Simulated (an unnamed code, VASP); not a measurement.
# TiAl in VASP and in the unnamed code

INCAR

```
SYSTEM = TiAl
PREC = Accurate
ENCUT = 520
EDIFF = 1E-7
ISMEAR = 0
SIGMA = 0.15
LREAL = .False.
LASPH = .True.
NELM = 80
ALGO = Fast
ISIF = 2
LWAVE = .False.
LCHARG = .True.
LELF = .True.
LVHAR = .True.
NBANDS = 14
```

The input KPOINTS:

```
regular mesh
0
Gamma
  14 14 14
  0 0 0
```

Contents of POSCAR:

```
TiAl
1.0
    2.8663491144      0.0000000000      0.0000000000
    0.0000000000      3.0381738569      0.0000000000
    0.0000000000      0.0000000000      3.1240862282
Ti Al
1 1
Direct
    0.0000000000      0.0000000000      0.0000000000
    0.5000000000      0.5000000000      0.5000000000
```

Input for the unnamed code:

```yaml
crystal:
  lattice:
    - [2.8663491144, 0.0, 0.0]
    - [0.0, 3.0381738569, 0.0]
    - [0.0, 0.0, 3.1240862282]
  atoms:
    - { symbol: Ti, position: [0.0, 0.0, 0.0] }
    - { symbol: Al, position: [0.5, 0.5, 0.5] }
basis:
  ecutwfc: 520.0
kpoints:
  mp_grid: { grid: [14, 14, 14] }
hamiltonian:
  xc: lda
  pseudopotentials: { kind: paw, paw: { folder: soft_1 } }
scf:
  occupations: { method: gaussian, width: 0.15 }
output:
  forces: true
  stress: true
  eigenvalues: true
```

Change from the starting cell: normal strain along x -0.0825, normal strain along y -0.0275.

Alike in both runs: task single point; functional LDA; k mesh 14 × 14 × 14; occupations gaussian, width 0.15 eV; no spin polarisation.

|  | VASP | unnamed code |
| --- | --- | --- |
| version | VASP 6.6.1 | unnamed code |
| potentials or method | VASP PAW LDA potentials, release 64 (Ti_sv, Al), cutoff 520 eV | scalar-relativistic, plane waves, PAW |
| valence electrons in the cell | 15 | 15 |

|  | VASP | unnamed code | unnamed code less VASP |
| --- | --- | --- | --- |
| gap on the k mesh at the Fermi level (eV) | none | none | - |
| pressure (GPa) | 18.4 | 18.2 | -0.20 |
| traceless stress, the component that is largest in VASP (GPa) | 2.54 | 2.53 | -0.012 |

LDA's correlation is that of Perdew and Zunger in VASP and of Perdew and Wang (1992) in the unnamed code. A gap of «none» marks a metal or a gap that the smearing closes.

How long it took:

- unnamed code: 3.6 s of wall time on 1 thread of an AMD EPYC 9R45 (Zen 5), started by `dft run input.yaml --threads 1 --pin off --max-ram 2048MiB --backend cpu --events-out ev --progress --plain --runs-dir out`.

Each run was timed once on a shared host, so it is rough. A run may also have computed things that aren't shown. The unnamed code was a development build.
